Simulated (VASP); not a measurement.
The system is SiB5.

```
CELL_PARAMETERS angstrom
1.91573 1.10605 4.19892
-1.91573 1.10605 4.19892
0.00000 -2.21209 4.19892
ATOMIC_POSITIONS crystal
Si 0.50000 0.50000 0.50000
B 0.00000 0.00000 0.50000
B 0.50000 0.00000 0.00000
B 0.00000 0.50000 0.00000
B 0.26622 0.26622 0.26622
B 0.73378 0.73378 0.73378
```

The cell was generated, and may not be a known phase.

| Item | Value |
| --- | --- |
| Program | VASP 6.6.1 |
| Task | relaxation of cell and atoms |
| Functional | PBE |
| Potentials or basis | VASP PAW PBE potentials, release 64 (Si, B) |
| Cutoff | 500 eV |
| k mesh | 5 × 5 × 5 |
| Occupations | gaussian, width 0.2 eV |
| Spin | no spin polarisation |

At the start: pressure 28.2 GPa; volume 8.90 Å³/atom.

**Question.** Where does the relaxation end?

**Answer.** Over 27 steps the energy falls by 635.1 meV/atom and the volume is 9.83 Å³/atom (+10.5 %); space group R-3m (No. 166, to 0.1 Å) before and after.

The path:
| step | energy change (eV) | largest force (eV/Å) | pressure (GPa) | volume (Å³) |
| --- | --- | --- | --- | --- |
| 1 | 0.0000 | 2.4506 | 28.20 | 53.38 |
| 2 | -0.6567 | 1.3595 | -15.62 | 66.24 |
| 3 | -0.9572 | 0.2143 | -3.96 | 60.97 |
| 4 | -1.1771 | 0.0162 | -2.66 | 59.87 |
| 5 | -2.0710 | 0.9079 | 6.23 | 56.02 |
| 6 | -1.5929 | 1.0088 | 60.14 | 45.70 |
| 7 | -2.9024 | 1.7353 | 16.07 | 52.68 |
| 8 | -3.0007 | 1.6322 | 31.79 | 49.38 |
| 9 | -3.0895 | 1.8314 | 26.65 | 50.31 |
| 10 | -3.1336 | 1.6443 | 26.55 | 50.32 |
| 11 | -3.2064 | 0.9984 | 26.69 | 50.35 |
| 12 | -3.2085 | 0.6954 | 26.94 | 50.35 |
| 13 | -3.2733 | 0.5918 | 25.00 | 50.74 |
| 14 | -3.4402 | 0.2894 | 19.47 | 51.91 |
| 15 | -3.6575 | 0.2741 | 9.71 | 54.32 |
| 16 | -3.6830 | 1.2430 | -5.43 | 59.36 |
| 17 | -3.7333 | 0.8513 | 0.49 | 57.14 |
| 18 | -3.7335 | 0.8247 | 0.90 | 56.99 |
| 19 | -3.7436 | 0.7120 | 0.82 | 57.13 |
| 20 | -3.7663 | 0.3868 | 0.64 | 57.52 |
| 21 | -3.7793 | 0.2072 | 0.50 | 58.31 |
| 22 | -3.7799 | 0.1115 | 0.50 | 58.18 |
| 23 | -3.7875 | 0.0717 | 0.15 | 58.39 |
| 24 | -3.8014 | 0.0459 | -0.87 | 59.03 |
| 25 | -3.7977 | 0.2872 | -2.81 | 60.28 |
| 26 | -3.8051 | 0.1296 | -1.56 | 59.46 |
| 27 | -3.8107 | 0.0027 | 0.00 | 59.00 |

Final structure:
```yaml
crystal:
  lattice:
    - [2.41261, 1.39292, 2.92586]
    - [-2.41261, 1.39292, 2.92586]
    - [0.00000, -2.78585, 2.92586]
  atoms:
    - { symbol: Si, position: [0.50000, 0.50000, 0.50000] }
    - { symbol: B, position: [0.00000, 0.00000, 0.50000] }
    - { symbol: B, position: [0.50000, 0.00000, 0.00000] }
    - { symbol: B, position: [0.00000, 0.50000, 0.00000] }
    - { symbol: B, position: [0.26590, 0.26590, 0.26590] }
    - { symbol: B, position: [0.73410, 0.73410, 0.73410] }
```

Caveat: the k points lie up to 0.33 Å⁻¹ apart in the final cell, too coarse for converged energies and pressures of a metal; an odd number of electrons without spin polarisation forces a metal; a magnetic or distorted state may lie lower.

Cost: the PBE cell relaxation behind this (6 atoms in its input) took 4.1 min on one MPI rank of Intel Xeon 8481C. Launch command: `mpirun -np 1 vasp_std > vasp.out`. The host was shared with other jobs, which can slow a run.
